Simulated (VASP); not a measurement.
# Ga3As2P (an interface model): single point with PBEsol

The system is Ga3As2P (an interface model).

```
Ga As P
1.0
     2.83000   -2.83000    0.00000
     0.00000    2.83000   -2.83000
    11.06157   11.06157   11.06157
Ga As P
6 4 2
Direct
  0.07735 0.00665 0.99718
  0.01369 0.04335 0.51388
  0.34031 0.67639 0.17241
  0.36010 0.67780 0.67835
  0.65769 0.33558 0.33673
  0.71915 0.36210 0.83450
  0.03510 0.00367 0.12530
  0.01507 0.00756 0.63812
  0.30662 0.68259 0.30098
  0.60953 0.30762 0.46992
  0.34935 0.66981 0.80181
  0.68728 0.33809 0.95305
```

```yaml
Program: VASP 6.6.1
Task: single point
Functional: PBEsol
Potentials_or_basis: VASP PAW PBE potentials, release 64 (Ga_d, As, P)
Cutoff: 520 eV
k_mesh: 4 × 4 × 1
Occupations: fermi-dirac, width 0.05 eV
Spin: no spin polarisation
Dipole_correction: no
Further_INCAR_settings: ALGO = Normal; EDIFF = 1e-06; NBANDS = 66
```

| Item | Value |
| --- | --- |
| Pressure | 0.3 GPa |
| Largest force | 2.908 eV/Å |
| Band gap on the k mesh | 0.17 eV |

Forces in eV/Å, atoms in the order of the input:
```
Ga  -1.364  0.749  0.220
Ga  -2.066  0.651  1.348
Ga   0.302 -0.909  0.077
Ga  -0.106  0.389  0.308
Ga   0.080  1.542  0.416
Ga  -1.084  0.311  0.570
As  -0.416  0.902 -0.147
As   0.325 -0.068 -0.033
As   0.160 -1.334 -0.052
As   1.643 -1.338 -1.991
P    0.604 -0.696 -1.011
P    1.922 -0.199  0.297
```

Stress tensor (GPa, compression positive):
```
 0.13 -1.00 -0.71
-1.00  0.24  2.25
-0.71  2.25  0.40
```

Levels at points of the mesh, in eV from the valence-band top:
```tsv
k point	band 51	band 52	band 53	band 54	band 55	band 56	band 57	band 58
(0.00, 0.00, 0.00)	-0.52	-0.43	-0.33	0.00	0.17	0.25	0.52	0.84
(0.50, 0.00, 0.00)	-2.12	-1.82	-1.53	-1.38	0.74	0.90	1.08	1.20
(0.00, 0.50, 0.00)	-2.14	-2.00	-1.70	-1.32	0.49	0.66	0.97	1.23
(0.50, 0.50, 0.00)	-2.17	-1.85	-1.71	-1.25	0.48	0.67	0.89	1.29
```

Wall time 5.9 min on 1 thread of Intel(R) Xeon(R) Platinum 8375C CPU @ 2.90GHz (Ice Lake) (shared host), peak memory 0.42 GiB.

Caveat: the k points lie up to 0.45 Å⁻¹ apart; semilocal functionals underestimate gaps, and a narrow one can read as zero; the PAW data sets were made with another functional, which shifts forces and pressure a little.
